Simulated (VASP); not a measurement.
# Nb2Te5 (R-3m) in VASP: single point with PBE

Aim: the single point of Nb2Te5 with PBE.

Everything below comes from runs of VASP 6.6.1. Logs are shortened: lines on timing, memory, paths and dates and some standing lists are left out, and cuts for length are marked.

**1. The cell of the first run**

It takes space group R-3m (No. 166, trigonal). Conventional cell: a = 6.159 Å, b = 6.159 Å, c = 23.397 Å, α = 90.00°, β = 90.00°, γ = 120.00°. Within 2.8 Å of Nb (site symmetry 3m) lie 1 Nb at 2.12 Å and 1 Te at 2.77 Å. Within 4.1 Å of Te (site symmetry 2/m) lie 4 Te at 3.08 Å and 4 Nb at 3.26 Å. Within 3.6 Å of Te (site symmetry 3m) lie 1 Nb at 2.77 Å and 3 Te at 3.56 Å.

The cell was generated, and may not be a known phase.

**2. Single point, PBE**

INCAR reads:

```
SYSTEM = Nb2Te5
PREC = Accurate
ENCUT = 500
EDIFF = 1E-6
ISMEAR = 0
SIGMA = 0.2
LREAL = .False.
LASPH = .True.
NELM = 120
ALGO = Normal
ISIF = 2
LWAVE = .False.
LCHARG = .False.
GGA = PE
NBANDS = 37
GGA_COMPAT = .False.
```

KPOINTS reads:

```
Automatic mesh
0
Gamma
  3 3 3
  0 0 0
```

POSCAR reads:

```
Nb2Te5
1.0
    3.0795862870      1.7779999718      7.7991495285
   -3.0795862870      1.7779999718      7.7991495285
    0.0000000000     -3.5559999436      7.7991495285
Nb Te
2 5
Direct
    0.5452272211      0.5452272211      0.5452272211
    0.4547727789      0.4547727789      0.4547727789
    0.0000000000      0.0000000000      0.5000000000
    0.5000000000      0.0000000000      0.0000000000
    0.0000000000      0.5000000000      0.0000000000
    0.3364961631      0.3364961631      0.3364961631
    0.6635038369      0.6635038369      0.6635038369
```

Potentials or basis: VASP PAW PBE potentials, release 64 (Nb_sv, Te).

The run is started by

```
> cat potpaw_PBE.64/Nb_sv/POTCAR potpaw_PBE.64/Te/POTCAR > POTCAR
> mpirun -np 1 vasp_std > vasp.out
```

OUTCAR:

```text
SYSTEM = Nb2Te5
   PREC = Accurate
   ENCUT = 500
   EDIFF = 1E-6
   ISMEAR = 0
   LREAL = .False.
   LASPH = .True.
   NELM = 120
   ISIF = 2
   GGA = PE

 ion  position               nearest neighbor table
   1  0.545  0.545  0.545-   2 2.12   7 2.77   3 3.26   3 3.26   4 3.26   4 3.26   5 3.26   5 3.26

   2  0.455  0.455  0.455-   1 2.12   6 2.77   3 3.26   3 3.26   4 3.26   5 3.26   5 3.26   4 3.26

   3  0.000  0.000  0.500-   4 3.08   5 3.08   5 3.08   4 3.08   2 3.26   1 3.26   2 3.26   1 3.26

   4  0.500  0.000  0.000-   5 3.08   5 3.08   3 3.08   3 3.08   2 3.26   1 3.26   2 3.26   1 3.26

   5  0.000  0.500  0.000-   4 3.08   4 3.08   3 3.08   3 3.08   1 3.26   2 3.26   2 3.26   1 3.26

   6  0.336  0.336  0.336-   2 2.77   7 3.56   7 3.56   7 3.56
   7  0.664  0.664  0.664-   1 2.77   6 3.56   6 3.56   6 3.56

  LATTYP: Found a trigonal (rhomboedric) cell.
 ALAT       =     8.5715733075
 COS(alpha) =     0.7418372002

  Lattice vectors:

 A1 = (   3.0795862870,   1.7779999718,   7.7991495285)
 A2 = (  -3.0795862870,   1.7779999718,   7.7991495285)
 A3 = (   0.0000000000,  -3.5559999436,   7.7991495285)

Analysis of symmetry for initial positions (statically):
=====================================================================
 Subroutine PRICEL returns:
 Original cell was already a primitive cell.

 Routine SETGRP: Setting up the symmetry group for a
 trigonal (rhombohedral) supercell.

 Subroutine GETGRP returns: Found 12 space group operations
 (whereof 12 operations were pure point group operations)
 out of a pool of 12 trial point group operations.

The static configuration has the point symmetry D_3d.

Analysis of symmetry for dynamics (positions and initial velocities):
=====================================================================
 Subroutine PRICEL returns:
 Original cell was already a primitive cell.

 Routine SETGRP: Setting up the symmetry group for a
 trigonal (rhombohedral) supercell.

 Subroutine GETGRP returns: Found 12 space group operations
 (whereof 12 operations were pure point group operations)
 out of a pool of 12 trial point group operations.

The dynamic configuration has the point symmetry D_3d.

 Subroutine INISYM returns: Found 12 space group operations
 (whereof 12 operations are pure point group operations),
 and found     1 'primitive' translations

----------------------------------------------------------------------------------------

                                     Primitive cell

  volume of cell :     256.2257

  direct lattice vectors                    reciprocal lattice vectors
     3.079586287  1.777999972  7.799149529     0.162359471  0.093738284  0.042739703
    -3.079586287  1.777999972  7.799149529    -0.162359471  0.093738284  0.042739703
     0.000000000 -3.555999944  7.799149529     0.000000000 -0.187476568  0.042739703

  length of vectors
     8.571573308  8.571573308  8.571573308     0.192286624  0.192286624  0.192286624

  position of ions in fractional coordinates (direct lattice)
     0.545227221  0.545227221  0.545227221
     0.454772779  0.454772779  0.454772779
     0.000000000  0.000000000  0.500000000
     0.500000000  0.000000000  0.000000000
     0.000000000  0.500000000  0.000000000
     0.336496163  0.336496163  0.336496163
     0.663503837  0.663503837  0.663503837

  ion indices of the primitive-cell ions
   primitive index   ion index
                 1           1
                 2           2
                 3           3
                 4           4
                 5           5
                 6           6
                 7           7

----------------------------------------------------------------------------------------

 KPOINTS: Automatic mesh

Automatic generation of k-mesh.
 Grid dimensions read from file:
 generate k-points for:    3    3    3

 Generating k-lattice:

  Cartesian coordinates                     Fractional coordinates (reciprocal lattice)
     0.054119824  0.031246095  0.014246568     0.333333333 -0.000000000  0.000000000
    -0.054119824  0.031246095  0.014246568    -0.000000000  0.333333333  0.000000000
     0.000000000 -0.062492189  0.014246568     0.000000000  0.000000000  0.333333333

  Length of vectors
     0.064095541  0.064095541  0.064095541

  Shift w.r.t. Gamma in fractional coordinates (k-lattice)
     0.000000000  0.000000000  0.000000000

 Subroutine IBZKPT returns following result:
 ===========================================

 Found      6 irreducible k-points:

 Following reciprocal coordinates:
            Coordinates               Weight
  0.000000  0.000000  0.000000      1.000000
  0.333333 -0.000000  0.000000      6.000000
  0.333333  0.333333  0.000000      6.000000
 -0.333333  0.333333  0.000000      6.000000
  0.333333  0.333333  0.333333      2.000000
 -0.333333  0.333333  0.333333      6.000000
   k-points           NKPTS =      6   k-points in BZ     NKDIM =      6   number of bands    NBANDS=     37
   number of dos      NEDOS =    301   number of ions     NIONS =      7
   total plane-waves  NPLWV = 262144
   dimension x,y,z NGX =    64 NGY =   64 NGZ =   64
   dimension x,y,z NGXF=   128 NGYF=  128 NGZF=  128
   ions per type =               2   5
   NGX,Y,Z   is equivalent  to a cutoff of  12.41, 12.41, 12.41 a.u.
   NGXF,Y,Z  is equivalent  to a cutoff of  24.83, 24.83, 24.83 a.u.
 SYSTEM =  Nb2Te5
   PREC   = accura    normal or accurate (medium, high low for compatibility)
   ISTART =      0    job   : 0-new  1-cont  2-samecut
   ICHARG =      2    charge: 1-file 2-atom 10-const
   ISPIN  =      1    spin polarized calculation?
   LNONCOLLINEAR =      F non collinear calculations
   LSORBIT =      F    spin-orbit coupling
   LASPH  =      T    aspherical Exc in radial PAW
   ENCUT  =  500.0 eV  36.75 Ry    6.06 a.u.  15.63 15.63 15.63*2*pi/ulx,y,z
   NELM   =    120;   NELMIN=  2; NELMDL= -5     # of ELM steps
   EDIFF  = 0.1E-05   stopping-criterion for ELM
   LREAL  =      F    real-space projection
   EDIFFG = 0.1E-04   stopping-criterion for IOM
   NSW    =      0    number of steps for IOM
   IBRION =     -1    ionic relax: 0-MD 1-quasi-New 2-CG
   NFREE  =      0    steps in history (QN), initial steepest desc. (CG)
   ISIF   =      2    stress and relaxation
   ISYM   =      2    0-nonsym 1-usesym 2-fastsym
   POTIM  = 0.5000    time-step for ionic-motion
   TEBEG  =    0.0;   TEEND  =   0.0 temperature during run
   PSTRESS=    0.0 pullay stress
   NELECT =      56.0000    total number of electrons
   NUPDOWN=      -1.0000    fix difference up-down
   EMIN   =  10.00;   EMAX   =-10.00  energy-range for DOS
   EFERMI =   0.00;   METHOD = LEGACY
   ISMEAR =     0;   SIGMA  =   0.20  broadening in eV -4-tet -1-fermi 0-gaus
   EFERMI_NEDOS =   21; number of points for ismear=-14 and -15
   IALGO  =     38    algorithm
   IMIX   =      4    mixing-type and parameters
     AMIX     =   0.40;   BMIX     =  1.00
     AMIX_MAG =   1.60;   BMIX_MAG =  1.00
  volume/ion in A,a.u.               =      36.60       247.01
  Fermi-wavevector in a.u.,A,eV,Ry     =   0.986120  1.863497 13.230762  0.972434
  Thomas-Fermi vector in A             =   2.117478
   LORBIT       =      0    0 simple, 1 ext, 2 COOP (PROOUT), +10 PAW based schemes
   GGA     = PE    functional components
   LHFCALC =     F    Hartree Fock is set to
   AEXX    =    0.0000 exact exchange contribution
   IVDW    =     0    specifies the selected vdW correction
   LEPSILON=     F    determine dielectric tensor
   LRPA    =     F    only Hartree local field effects (RPA)
 non-spin polarized calculation
 Gauss-broadening in eV      SIGMA  =   0.20
  energy-cutoff  :      500.00
  volume of cell :      256.23
 maximum number of plane-waves:      6525
 NGX is ok and might be reduce to    64

 number of electron      55.9999999 magnetization

 Free energy of the ion-electron system (eV)
  ---------------------------------------------------
  ext. energy  EPLUGINS =         0.00000000
  ---------------------------------------------------
  free energy    TOTEN  =       -32.33886255 eV

  energy without entropy =      -32.19463367  energy(sigma->0) =      -32.26674811

 E-fermi :   4.5258     XC(G=0):  -8.4583

 val. band max:        4.4624110974   @ k =   0.0000   0.0000   0.0000
 cond. band min:       4.5911640674   @ k =   0.3333   0.3333   0.3333
 fundamental gap:      0.1287529701
 Fermi energy:         4.5257990195

 k-point     1 :       0.0000    0.0000    0.0000
  band No.  band energies     occupation
      1     -51.0177      2.00000
      2     -50.0512      2.00000
      3     -28.6252      2.00000
      4     -26.9642      2.00000
      5     -26.9642      2.00000
      6     -26.3030      2.00000
[... 29 lines left out ...]
     36       7.3960      0.00000
     37       7.8087      0.00000

 k-point     2 :       0.3333   -0.0000    0.0000
  band No.  band energies     occupation
      1     -51.0177      2.00000
      2     -50.0512      2.00000
      3     -28.6253      2.00000
      4     -26.9644      2.00000
      5     -26.9642      2.00000
      6     -26.3033      2.00000
[... 29 lines left out ...]
     36       7.4806      0.00000
     37       7.6770      0.00000

 k-point     3 :       0.3333    0.3333    0.0000
  band No.  band energies     occupation
      1     -51.0177      2.00000
      2     -50.0511      2.00000
      3     -28.6252      2.00000
      4     -26.9644      2.00000
      5     -26.9642      2.00000
      6     -26.3033      2.00000
[... 29 lines left out ...]
     36       7.4294      0.00000
     37       7.6184      0.00000

 k-point     4 :      -0.3333    0.3333    0.0000
  band No.  band energies     occupation
      1     -51.0177      2.00000
      2     -50.0511      2.00000
      3     -28.6253      2.00000
      4     -26.9644      2.00000
      5     -26.9643      2.00000
      6     -26.3033      2.00000
[... 29 lines left out ...]
     36       6.8764      0.00000
     37       7.7228      0.00000

 k-point     5 :       0.3333    0.3333    0.3333
  band No.  band energies     occupation
      1     -51.0177      2.00000
      2     -50.0511      2.00000
      3     -28.6252      2.00000
      4     -26.9642      2.00000
      5     -26.9642      2.00000
      6     -26.3030      2.00000
[... 29 lines left out ...]
     36       7.1774      0.00000
     37       7.8002      0.00000

 k-point     6 :      -0.3333    0.3333    0.3333
  band No.  band energies     occupation
      1     -51.0177      2.00000
      2     -50.0511      2.00000
      3     -28.6252      2.00000
      4     -26.9644      2.00000
      5     -26.9642      2.00000
      6     -26.3033      2.00000
[... 29 lines left out ...]
     36       7.5251      0.00000
     37       7.8087      0.00000

------------------------ aborting loop because EDIFF is reached ----------------------------------------

  FORCE on cell =-STRESS in cart. coord.  units (eV):
  Direction    XX          YY          ZZ          XY          YZ          ZX
  --------------------------------------------------------------------------------------
  -------------------------------------------------------------------------------------
  Total       -0.2683338     -0.2683338     -0.7739011     -0.0000000     -0.0000000     -0.0000000
  in kB       -1.6778893     -1.6778893     -4.8391981     -0.0000000     -0.0000000     -0.0000000
  external PRESSURE =      -2.7316589 kB  Pullay stress =       0.0000000 kB

 VOLUME and BASIS-vectors are now :
 -----------------------------------------------------------------------------
  energy-cutoff  :      500.00
  volume of cell :      256.23
      direct lattice vectors                 reciprocal lattice vectors
     3.079586287  1.777999972  7.799149529     0.162359471  0.093738284  0.042739703
    -3.079586287  1.777999972  7.799149529    -0.162359471  0.093738284  0.042739703
     0.000000000 -3.555999944  7.799149529     0.000000000 -0.187476568  0.042739703

 POSITION                                       TOTAL-FORCE (eV/Angst)
 -----------------------------------------------------------------------------------
      0.00000      0.00000     12.75693        -0.000000      0.000000     -0.012174
      0.00000      0.00000     10.64052        -0.000000      0.000000      0.012174
      0.00000     -1.77800      3.89957        -0.000000      0.000000      0.000000
      1.53979      0.88900      3.89957         0.000000      0.000000      0.000000
     -1.53979      0.88900      3.89957         0.000000      0.000000      0.000000
      0.00000      0.00000      7.87315        -0.000000     -0.000000      0.033394
      0.00000      0.00000     15.52430        -0.000000      0.000000     -0.033394
 -----------------------------------------------------------------------------------
    total drift:                               -0.000000     -0.000000      0.000000

  FREE ENERGIE OF THE ION-ELECTRON SYSTEM (eV)
  ---------------------------------------------------
  free  energy   TOTEN  =       -32.3388625459 eV

  energy  without entropy=      -32.1946336732  energy(sigma->0) =      -32.26674811
```

Wall time 2.8 min (1 thread of Intel Xeon 8481C, shared host); peak memory 0.55 GiB.

Results:

```
Free energy            : -32.3389 eV
Pressure               : -0.3 GPa
Largest force          : 0.033 eV/Å
Band gap on the k mesh : 0.13 eV (least direct gap 0.21 eV)
```

Forces in eV/Å, atoms in the order of the input:
```
Nb   0.000  0.000 -0.012
Nb   0.000  0.000  0.012
Te   0.000  0.000  0.000
Te   0.000  0.000  0.000
Te   0.000  0.000  0.000
Te   0.000  0.000  0.033
Te   0.000  0.000 -0.033
```

Levels at points of the mesh, in eV from the valence-band top:
```tsv
k point	band 24	band 25	band 26	band 27	band 28	band 29	band 30	band 31	band 32	band 33
(0.00, 0.00, 0.00)	-1.35	-1.35	-0.40	0.00	0.00	0.53	0.53	1.59	2.03	2.37
```

Caveat: semilocal functionals underestimate gaps, and a narrow one can read as zero; spin-orbit coupling is left out, which moves the levels of the heavy elements. A k mesh can miss the band edges.
